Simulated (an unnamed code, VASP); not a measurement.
## Two plane-wave programs on Te

```
Te
1.0
     3.08846    0.00000    0.00000
     0.00000    4.67881    0.00000
     0.00000    0.00000    8.86417
Te
4
Direct
  0.50000 0.01253 0.50919
  0.50000 0.98747 0.00919
  0.50000 0.45473 0.26081
  0.50000 0.54527 0.76081
```

Alike in both runs: task single point; functional PBE; k mesh 9 × 6 × 3; occupations fermi-dirac, width 0.05 eV; no spin polarisation.

|  | VASP | unnamed code |
| --- | --- | --- |
| version | VASP 6.6.1 | unnamed code |
| potentials or method | VASP PAW PBE potentials, release 64 (Te) | unnamed-code PAW |
| plane-wave cutoff (eV) | 520 | 420 |
| valence electrons in the cell | 24 | 64 |

```tsv
	VASP	unnamed code	unnamed code less VASP
gap on the k mesh at the Fermi level (eV)	none	none	-
pressure (GPa)	2.3	2.3	+0.03
traceless stress, the component that is largest in VASP (GPa)	0.73	0.73	+0.008
rms of the force components (eV/Å)	0.070	0.070	+0.0001
```

Atom by atom the forces differ by 0.001 eV/Å (rms over components). A gap of «none» marks a metal or a gap that the smearing closes. With one functional, cell and mesh, what is left measures potentials, basis and numerics. VASP's potentials hold 24 valence electrons a cell and the unnamed code's 64, so a difference there can come from the potentials and not from the codes.

Spin-orbit coupling is off throughout.

How long it took:

|  | VASP | unnamed code |
| --- | --- | --- |
| wall time | not given | 11 s |
| run on | 1 core | 2 threads |
| processor | Intel Xeon 8259CL | Arm Neoverse V1 |
| launch command | `mpirun -np 1 vasp_std > vasp.out` | `dft run input.yaml --threads 2 --pin off --max-ram 5120MiB --backend cpu --events-out ev --progress --plain --runs-dir out` |

Each time is that of a single run on a shared host, so it is rough. A time includes anything else that the run computed. The unnamed code was a development build.
